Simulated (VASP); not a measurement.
# TePb (Fm-3m) in VASP: further runs

The runs below take TePb through single point, with LDA.

Program: VASP 6.6.1. These are calculated values, not measurements. Logs are shortened: lines on timing, memory, paths and dates and some standing lists are left out, and cuts for length are marked.

**1. The cell of the first run**

Symmetry: Fm-3m, No. 225, cubic system. Conventional cell: a = 6.213 Å, b = 6.213 Å, c = 6.213 Å, α = 90.00°, β = 90.00°, γ = 90.00°. Within 4.1 Å of Pb (site symmetry m-3m) lie 6 Te at 3.11 Å. Within 4.1 Å of Te (site symmetry m-3m) lie 6 Pb at 3.11 Å.

**2. Single point, LDA (29.97 Å³/atom)**

Contents of INCAR:

```
PREC = Accurate
ENCUT = 500
EDIFF = 1E-6
ISMEAR = 0
SIGMA = 0.02
LREAL = F
LASPH = T
NELM = 120
ALGO = Normal
ISIF = 2
LWAVE = F
LCHARG = F
GGA = CA
NBANDS = 17
GGA_COMPAT = F
```

Contents of KPOINTS:

```
Automatic mesh
0
Gamma
  10 10 10
```

Contents of POSCAR:

```
TePb
1.0
    0.0000000000      3.1063000000      3.1063000000
    3.1063000000      0.0000000000      3.1063000000
    3.1063000000      3.1063000000      0.0000000000
Pb Te
1 1
Direct
    0.0000000000      0.0000000000      0.0000000000
    0.5000000000      0.5000000000      0.5000000000
```

Potentials or basis: VASP PAW LDA potentials, release 64 (Pb_d, Te).

On the command line:

```console
> cat potpaw_LDA.64/Pb_d/POTCAR potpaw_LDA.64/Te/POTCAR > POTCAR
> mpirun -np 1 vasp_std > vasp.out
```

OUTCAR:

```text
PREC = Accurate
   ENCUT = 500
   EDIFF = 1E-6
   ISMEAR = 0
   LREAL = F
   LASPH = T
   NELM = 120
   ISIF = 2
   GGA = CA

 ion  position               nearest neighbor table
   1  0.000  0.000  0.000-   2 3.11   2 3.11   2 3.11   2 3.11   2 3.11   2 3.11
   2  0.500  0.500  0.500-   1 3.11   1 3.11   1 3.11   1 3.11   1 3.11   1 3.11

  LATTYP: Found a face centered cubic cell.
 ALAT       =     6.2126000000

  Lattice vectors:

 A1 = (   0.0000000000,   3.1063000000,   3.1063000000)
 A2 = (   3.1063000000,   0.0000000000,   3.1063000000)
 A3 = (   3.1063000000,   3.1063000000,   0.0000000000)

Analysis of symmetry for initial positions (statically):
=====================================================================
 Subroutine PRICEL returns:
 Original cell was already a primitive cell.

 Routine SETGRP: Setting up the symmetry group for a
 face centered cubic supercell.

 Subroutine GETGRP returns: Found 48 space group operations
 (whereof 48 operations were pure point group operations)
 out of a pool of 48 trial point group operations.

The static configuration has the point symmetry O_h .

Analysis of symmetry for dynamics (positions and initial velocities):
=====================================================================
 Subroutine PRICEL returns:
 Original cell was already a primitive cell.

 Routine SETGRP: Setting up the symmetry group for a
 face centered cubic supercell.

 Subroutine GETGRP returns: Found 48 space group operations
 (whereof 48 operations were pure point group operations)
 out of a pool of 48 trial point group operations.

The dynamic configuration has the point symmetry O_h .

 Subroutine INISYM returns: Found 48 space group operations
 (whereof 48 operations are pure point group operations),
 and found     1 'primitive' translations

----------------------------------------------------------------------------------------

                                     Primitive cell

  volume of cell :      59.9460

  direct lattice vectors                    reciprocal lattice vectors
     0.000000000  3.106300000  3.106300000    -0.160963204  0.160963204  0.160963204
     3.106300000  0.000000000  3.106300000     0.160963204 -0.160963204  0.160963204
     3.106300000  3.106300000  0.000000000     0.160963204  0.160963204 -0.160963204

  length of vectors
     4.392971589  4.392971589  4.392971589     0.278796447  0.278796447  0.278796447

[... 79 lines left out ...]
   NELM   =    120;   NELMIN=  2; NELMDL= -5     # of ELM steps
   EDIFF  = 0.1E-05   stopping-criterion for ELM
   LREAL  =      F    real-space projection
   EDIFFG = 0.1E-04   stopping-criterion for IOM
   NSW    =      0    number of steps for IOM
   IBRION =     -1    ionic relax: 0-MD 1-quasi-New 2-CG
   NFREE  =      0    steps in history (QN), initial steepest desc. (CG)
   ISIF   =      2    stress and relaxation
   ISYM   =      2    0-nonsym 1-usesym 2-fastsym
   POTIM  = 0.5000    time-step for ionic-motion
   TEBEG  =    0.0;   TEEND  =   0.0 temperature during run
   PSTRESS=    0.0 pullay stress
   NELECT =      20.0000    total number of electrons
   NUPDOWN=      -1.0000    fix difference up-down
   EMIN   =  10.00;   EMAX   =-10.00  energy-range for DOS
   EFERMI =   0.00;   METHOD = LEGACY
   ISMEAR =     0;   SIGMA  =   0.02  broadening in eV -4-tet -1-fermi 0-gaus
   EFERMI_NEDOS =   21; number of points for ismear=-14 and -15
   IALGO  =     38    algorithm
   IMIX   =      4    mixing-type and parameters
     AMIX     =   0.40;   BMIX     =  1.00
     AMIX_MAG =   1.60;   BMIX_MAG =  1.00
  volume/ion in A,a.u.               =      29.97       202.27
  Fermi-wavevector in a.u.,A,eV,Ry     =   1.135442  2.145673 17.541004  1.289227
  Thomas-Fermi vector in A             =   2.272146
   LORBIT       =      0    0 simple, 1 ext, 2 COOP (PROOUT), +10 PAW based schemes
   GGA     = CA    functional components
   LHFCALC =     F    Hartree Fock is set to
   AEXX    =    0.0000 exact exchange contribution
   IVDW    =     0    specifies the selected vdW correction
   LEPSILON=     F    determine dielectric tensor
   LRPA    =     F    only Hartree local field effects (RPA)
 non-spin polarized calculation
 Gauss-broadening in eV      SIGMA  =   0.02
  energy-cutoff  :      500.00
  volume of cell :       59.95
 maximum number of plane-waves:      1540
   NGX = 17   NGY = 17   NGZ = 17

 number of electron      19.9999995 magnetization

 Free energy of the ion-electron system (eV)
  ---------------------------------------------------
  ext. energy  EPLUGINS =         0.00000000
  ---------------------------------------------------
  free energy    TOTEN  =        -8.70331773 eV

  energy without entropy =       -8.70331773  energy(sigma->0) =       -8.70331773

 E-fermi :   7.2004     XC(G=0): -10.1015

 val. band max:        7.1000888442   @ k =   0.5000   0.0000   0.0000
 cond. band min:       7.4516835777   @ k =   0.5000   0.0000   0.0000
 fundamental gap:      0.3515947335
 Fermi energy:         7.2004207719

 k-point     1 :       0.0000    0.0000    0.0000
  band No.  band energies     occupation
      1      -9.8704      2.00000
      2      -9.8704      2.00000
      3      -9.8460      2.00000
      4      -9.8460      2.00000
      5      -9.8460      2.00000
      6      -6.0619      2.00000
[... 457 lines left out ...]
      4      -9.8142      2.00000
      5      -9.8124      2.00000
      6      -4.5023      2.00000
[... 9 lines left out ...]
     16      16.8051      0.00000
     17      17.2902      0.00000

 [... further k-points ...]

------------------------ aborting loop because EDIFF is reached ----------------------------------------

  FORCE on cell =-STRESS in cart. coord.  units (eV):
  Direction    XX          YY          ZZ          XY          YZ          ZX
  --------------------------------------------------------------------------------------
  -------------------------------------------------------------------------------------
  Total        1.7874180      1.7874180      1.7874180      0.0000000      0.0000000      0.0000000
  in kB       47.7723400     47.7723400     47.7723400      0.0000000      0.0000000      0.0000000
  external PRESSURE =      47.7723400 kB  Pullay stress =       0.0000000 kB

 VOLUME and BASIS-vectors are now :
 -----------------------------------------------------------------------------
  energy-cutoff  :      500.00
  volume of cell :       59.95
      direct lattice vectors                 reciprocal lattice vectors
     0.000000000  3.106300000  3.106300000    -0.160963204  0.160963204  0.160963204
     3.106300000  0.000000000  3.106300000     0.160963204 -0.160963204  0.160963204
     3.106300000  3.106300000  0.000000000     0.160963204  0.160963204 -0.160963204

 POSITION                                       TOTAL-FORCE (eV/Angst)
 -----------------------------------------------------------------------------------
      0.00000      0.00000      0.00000         0.000000      0.000000      0.000000
      3.10630      3.10630      3.10630         0.000000     -0.000000     -0.000000
 -----------------------------------------------------------------------------------
    total drift:                                0.000000     -0.000000     -0.000000

  FREE ENERGIE OF THE ION-ELECTRON SYSTEM (eV)
  ---------------------------------------------------
  free  energy   TOTEN  =        -8.7033177283 eV

  energy  without entropy=       -8.7033177283  energy(sigma->0) =       -8.70331773
```

OSZICAR:

```text
N       E                     dE             d eps       ncg     rms          rms(c)
DAV:   1     0.148549386185E+03    0.14855E+03   -0.91376E+03  1614   0.115E+03
DAV:   2     0.117442880908E+01   -0.14737E+03   -0.14302E+03  1687   0.298E+02
DAV:   3    -0.853227903255E+01   -0.97067E+01   -0.96564E+01  2102   0.828E+01
DAV:   4    -0.878872066451E+01   -0.25644E+00   -0.25628E+00  2079   0.148E+01
DAV:   5    -0.879690994066E+01   -0.81893E-02   -0.81889E-02  2207   0.232E+00    0.449E+00
DAV:   6    -0.871201058684E+01    0.84899E-01   -0.16161E-01  2380   0.330E+00    0.283E+00
DAV:   7    -0.870422544200E+01    0.77851E-02   -0.59525E-02  2240   0.137E+00    0.879E-01
DAV:   8    -0.870331801982E+01    0.90742E-03   -0.75585E-03  2039   0.844E-01    0.154E-01
DAV:   9    -0.870332372722E+01   -0.57074E-05   -0.62010E-04  2284   0.250E-01    0.317E-02
DAV:  10    -0.870331784629E+01    0.58809E-05   -0.42609E-05  2093   0.535E-02    0.233E-02
DAV:  11    -0.870331791635E+01   -0.70062E-07   -0.20054E-05  2165   0.374E-02    0.168E-02
DAV:  12    -0.870331772831E+01    0.18804E-06   -0.17506E-06  1466   0.699E-03
   1 F= -.87033177E+01 E0= -.87033177E+01  d E =-.530831E-15
```

It used 22 s of CPU time on 1 thread of Intel Xeon 8481C, on a shared host.

Results:

- Free energy: -8.7033 eV
- Pressure: 4.8 GPa
- Band gap on the k mesh: 0.35 eV

Caveat: the cell stands under pressure; spin-orbit coupling is left out, which moves the levels of the heavy elements. A k mesh can miss the band edges.

**3. Single point, LDA**

This run uses another cell than the first one, of 37.32 Å³/atom.

Contents of INCAR:

```
SYSTEM = TePb
PREC = Accurate ; ENCUT = 500
EDIFF = 1E-6 ; ISMEAR = 0
SIGMA = 0.05 ; LREAL = .False.
LASPH = .True. ; NELM = 120
ALGO = Normal ; ISIF = 2
LWAVE = .False. ; LCHARG = .False.
GGA = CA ; NBANDS = 17
GGA_COMPAT = .False.
```

Contents of KPOINTS:

```
regular mesh
0
Gamma
  4 4 4
  0 0 0
```

Contents of POSCAR:

```
TePb
1.0
    0.0000000000      3.3418528887      3.3418528887
    3.3418528887      0.0000000000      3.3418528887
    3.3418528887      3.3418528887      0.0000000000
Pb Te
1 1
Direct
    0.0000000000      0.0000000000      0.0000000000
    0.5000000000      0.5000000000      0.5000000000
```

Potentials or basis: VASP PAW LDA potentials, release 64 (Pb_d, Te).

On the command line:

```console
> cat potpaw_LDA.64/Pb_d/POTCAR potpaw_LDA.64/Te/POTCAR > POTCAR
> mpirun -np 1 vasp_std > vasp.out
```

Run time: 10 s. Hardware: 1 thread of Intel Xeon 8481C, shared host; peak memory 0.17 GiB.

It converged, with:

* Free energy: -8.6021 eV
* Pressure: -4.9 GPa
* Band gap on the k mesh: 0.81 eV

Levels at points of the mesh, in eV from the valence-band top:
```tsv
k point	band 6	band 7	band 8	band 9	band 10	band 11	band 12	band 13	band 14	band 15
(0.00, 0.00, 0.00)	-11.27	-5.91	-0.97	-0.97	-0.97	3.87	3.87	3.87	6.00	6.00
(0.50, 0.00, 0.00)	-10.08	-8.16	-0.56	-0.56	0.00	0.81	1.43	1.43	8.17	8.95
(0.50, 0.50, 0.00)	-9.92	-7.21	-3.76	-2.25	-2.25	3.67	5.03	5.03	6.05	9.89
```

Caveat: the cell stands under tension; spin-orbit coupling is left out, which moves the levels of the heavy elements. A k mesh can miss the band edges.

**4. Single point, LDA**

This run uses another cell than the first one, of 39.30 Å³/atom.

Contents of INCAR:

```
ALGO = Normal
EDIFF = 1E-6
ENCUT = 500
GGA_COMPAT = False
ISIF = 2
ISMEAR = 0
LASPH = True
LCHARG = False
LREAL = False
LWAVE = False
NBANDS = 17
NELM = 120
PREC = Accurate
SIGMA = 0.05
```

Contents of KPOINTS:

```
k-points
0
Gamma
  4 4 4
```

Contents of POSCAR:

```
TePb
1.0
    0.0000000000      3.4000000000      3.4000000000
    3.4000000000      0.0000000000      3.4000000000
    3.4000000000      3.4000000000      0.0000000000
Pb Te
1 1
Direct
    0.0000000000      0.0000000000      0.0000000000
    0.5000000000      0.5000000000      0.5000000000
```

On the command line:

```console
> cat potpaw_LDA.64/Pb_d/POTCAR potpaw_LDA.64/Te/POTCAR > POTCAR
> mpirun -np 1 vasp_std > vasp.out
```

It took 15 s on 1 thread of Intel Xeon (Emerald Rapids), shared host; peak memory 0.17 GiB.

It converged, with:

- Free energy: -8.4665 eV
- Pressure: -6.0 GPa
- Band gap on the k mesh: 0.87 eV

Levels at points of the mesh, in eV from the valence-band top:
```tsv
k point	band 8	band 9	band 10	band 11	band 12	band 13
(0.00, 0.00, 0.00)	-0.81	-0.81	-0.81	3.78	3.78	3.78
(0.50, 0.00, 0.00)	-0.42	-0.42	0.00	0.87	1.51	1.51
(0.50, 0.50, 0.00)	-3.41	-2.00	-2.00	3.84	4.84	4.84
```

Caveat: the cell stands under tension; spin-orbit coupling is left out, which moves the levels of the heavy elements. A k mesh can miss the band edges.

**5. Summary**

| cell | k mesh | smearing | gap on the mesh (eV) | pressure (GPa) |
| --- | --- | --- | --- | --- |
| a = 4.393 Å, angles 60.0°, 2 atoms | 10 × 10 × 10 | gaussian 0.02 eV | 0.35 | 4.8 |
| a = 4.726 Å, angles 60.0°, 2 atoms | 4 × 4 × 4 | gaussian 0.05 eV | 0.81 | -4.9 |
| a = 4.808 Å, angles 60.0°, 2 atoms | 4 × 4 × 4 | gaussian 0.05 eV | 0.87 | -6.0 |

Alike in all rows: task single point; level LDA; potentials or basis VASP PAW LDA potentials, release 64 (Pb_d, Te); no spin polarisation; cutoff (eV) 500.

Caveats: spin-orbit coupling is left out, which moves the levels of the heavy elements; the cell stands under tension (at least some runs); the cell stands under pressure (at least some runs).

Absolute energies hang on the potentials; compare differences alone.
